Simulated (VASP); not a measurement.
Set up this calculation in VASP 6.6.1, as the native input.

```
Task                    : single point
Functional              : PBE
Potentials or basis     : VASP PAW PBE potentials, release 64 (Ge_d)
Cutoff                  : 410 eV
k mesh                  : 12 × 12 × 12
Occupations             : gaussian, width 0.1 eV
Spin                    : no spin polarisation
Dipole correction       : no
k mesh for the DOS      : 18 × 18 × 18
Occupations for the DOS : tetrahedron
Further INCAR settings  : ALGO = Normal; EDIFF = 1e-06
```

Crystal: Ge.

```
Ge
1.0
     0.00000    2.88053    2.88053
     2.88053    0.00000    2.88053
     2.88053    2.88053    0.00000
Ge
2
Direct
  0.00000 0.00000 0.00000
  0.25000 0.25000 0.25000
```

One way to write it, as run:

POSCAR

```
Ge
1.0
    0.0000000000      2.8805274206      2.8805274206
    2.8805274206      0.0000000000      2.8805274206
    2.8805274206      2.8805274206      0.0000000000
Ge
2
Direct
    0.0000000000      0.0000000000      0.0000000000
    0.2500000000      0.2500000000      0.2500000000
```

INCAR.step1

```
SYSTEM = Ge
  PREC = Accurate
  ENCUT = 410
  EDIFF = 1E-6
  ISMEAR = 0
  SIGMA = 0.1
  LREAL = .FALSE.
  LASPH = .TRUE.
  NELM = 120
  ALGO = Normal
  ISIF = 2
  LWAVE = .FALSE.
  LCHARG = .TRUE.
  GGA = PE
  NBANDS = 21
  GGA_COMPAT = .FALSE.
  NEDOS = 2001
  LORBIT = 11
```

KPOINTS.step1

```
Automatic mesh
0
G
  12 12 12
  0 0 0
```

INCAR.step2

```
SYSTEM = Ge
  PREC = Accurate
  ENCUT = 410
  EDIFF = 1E-6
  ISMEAR = -5
  SIGMA = 0.1
  LREAL = .FALSE.
  LASPH = .TRUE.
  NELM = 120
  ALGO = Normal
  ISIF = 2
  LWAVE = .FALSE.
  LCHARG = .FALSE.
  GGA = PE
  LORBIT = 11
  NEDOS = 2001
  ICHARG = 11
  GGA_COMPAT = .FALSE.
```

KPOINTS.step2

```
Automatic mesh
0
G
  18 18 18
  0 0 0
```

Potentials or basis: VASP PAW PBE potentials, release 64 (Ge_d).

Run with:

```console
$ cat potpaw_PBE.64/Ge_d/POTCAR > POTCAR
$ cp INCAR.step1 INCAR
$ cp KPOINTS.step1 KPOINTS
$ mpirun -np 1 vasp_std > vasp.out
$ cp INCAR.step2 INCAR
$ cp KPOINTS.step2 KPOINTS
$ mpirun -np 1 vasp_std > vasp.out
```

Results of the run:

```
Valence electrons inside the program's atomic spheres : Ge 12.36
```

It took 120 s on 1 thread of Intel Xeon 8481C, on a shared host, peak memory 0.22 GiB.
